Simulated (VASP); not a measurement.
SnO: single point with LDA

SnO:

```
Sn O
1.0
     3.82220    0.00000    0.00000
     0.00000    3.82220    0.00000
     0.00000    0.00000    4.53980
Sn O
2 2
Cartesian
  0.0000 1.9111 1.1150
  1.9111 0.0000 3.4248
  0.0000 0.0000 0.0000
  1.9111 1.9111 0.0000
```

```yaml
Program: VASP 6.6.1
Task: single point
Functional: LDA
Potentials_or_basis: VASP PAW LDA potentials, release 64 (Sn_d, O_h)
Cutoff: 1340 eV
k_mesh: 10 × 10 × 8
Occupations: gaussian, width 0.15 eV
Spin: no spin polarisation
Dipole_correction: no
Further_INCAR_settings: ALGO = Normal; EDIFF = 1e-06; NBANDS = 28
```

The pressure is -0.7 GPa, the largest force is 0.219 eV/Å and the band gap on the k mesh is 0.01 eV (least direct gap 1.69 eV).

Forces on the atoms (eV/Å):
```
Sn   0.000  0.000  0.219
Sn   0.000  0.000 -0.219
O    0.000  0.000  0.000
O    0.000  0.000  0.000
```

Stress tensor (GPa, compression positive):
```
-1.77  0.00  0.00
 0.00 -1.77  0.00
 0.00  0.00  1.45
```

Levels at points of the mesh, in eV from the valence-band top:
```tsv
k point	band 17	band 18	band 19	band 20	band 21	band 22	band 23	band 24
(0.00, 0.00, 0.00)	-3.43	-3.28	-3.28	-0.08	2.29	4.62	4.62	4.96
(0.50, 0.00, 0.00)	-4.94	-4.94	-2.62	-2.62	3.59	3.59	5.91	5.91
(0.50, 0.50, 0.00)	-2.58	-2.58	-1.67	-1.67	0.01	0.01	4.81	4.81
(0.00, 0.00, 0.50)	-3.30	-3.30	-2.59	-1.84	1.41	2.71	2.71	3.42
(0.50, 0.00, 0.50)	-4.91	-4.91	-1.54	-1.54	2.99	2.99	5.27	5.27
(0.50, 0.50, 0.50)	-2.78	-2.78	-2.58	-2.58	2.55	2.55	4.66	4.66
```

Run time: 6.8 min on 1 thread of Intel(R) Xeon(R) 6975P-C (Granite Rapids), with other jobs on the host, peak memory 0.76 GiB.

Caveat: the smearing spreads over this small gap; semilocal functionals underestimate gaps, and a narrow one can read as zero; spin-orbit coupling is left out, which moves the levels of the heavy elements. A k mesh can miss the band edges.
